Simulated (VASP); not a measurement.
A run of VASP 6.6.1 is set up as follows.

File INCAR:

```
ALGO     = Normal         # electronic algorithm
EDIFF    = 1E-6           # SCF threshold, eV
ENCUT    = 600            # plane-wave cutoff, eV
GGA      = PS             # functional
GGA_COMPAT= False        
ISIF     = 2              # what is computed and relaxed
ISMEAR   = 0              # smearing method
LASPH    = True           # aspherical terms in the spheres
LCHARG   = True           # write CHGCAR
LELF     = True           # ELF
LREAL    = False          # projectors in reciprocal space
LVHAR    = True         
LWAVE    = False          # write WAVECAR
NBANDS   = 11             # bands
NELM     = 120            # most SCF steps
PREC     = Accurate       # precision mode
SIGMA    = 0.1            # smearing width, eV
```

Contents of KPOINTS:

```
k-points
0
Gamma
  4 4 4
```

The input POSCAR:

```
MgSe
1.0
    0.0000000000      2.7337235204      2.7337235204
    2.7337235204      0.0000000000      2.7337235204
    2.7337235204      2.7337235204      0.0000000000
Mg Se
1 1
Direct
    0.0000000000      0.0000000000      0.0000000000
    0.5365801440      0.4634198560      0.5365801440
```

Potentials or basis: VASP PAW PBE potentials, release 64 (Mg, Se).

The run is started by

```bash
$ cat potpaw_PBE.64/Mg/POTCAR potpaw_PBE.64/Se/POTCAR > POTCAR
$ mpirun -np 1 vasp_std > vasp.out
```

Estimate the pressure.

0.8 GPa.

Estimate the band gap on the k mesh.

1.73 eV, indirect (least direct gap 2.42 eV).

Predict the largest force.

0.562 eV/Å.

Forces in eV/Å, atoms in the order of the input:
```
Mg   0.000  0.562  0.000
Se   0.000 -0.562  0.000
```

Caveat: the k points lie up to 0.50 Å⁻¹ apart; the PAW data sets were made with another functional, which shifts forces and pressure a little. A k mesh can miss the band edges.

The PBEsol single point behind this (2 atoms in its input) took 10 s of wall time on one MPI rank of Intel Xeon Platinum 8375C (Ice Lake). The host was shared, so the time is rough.
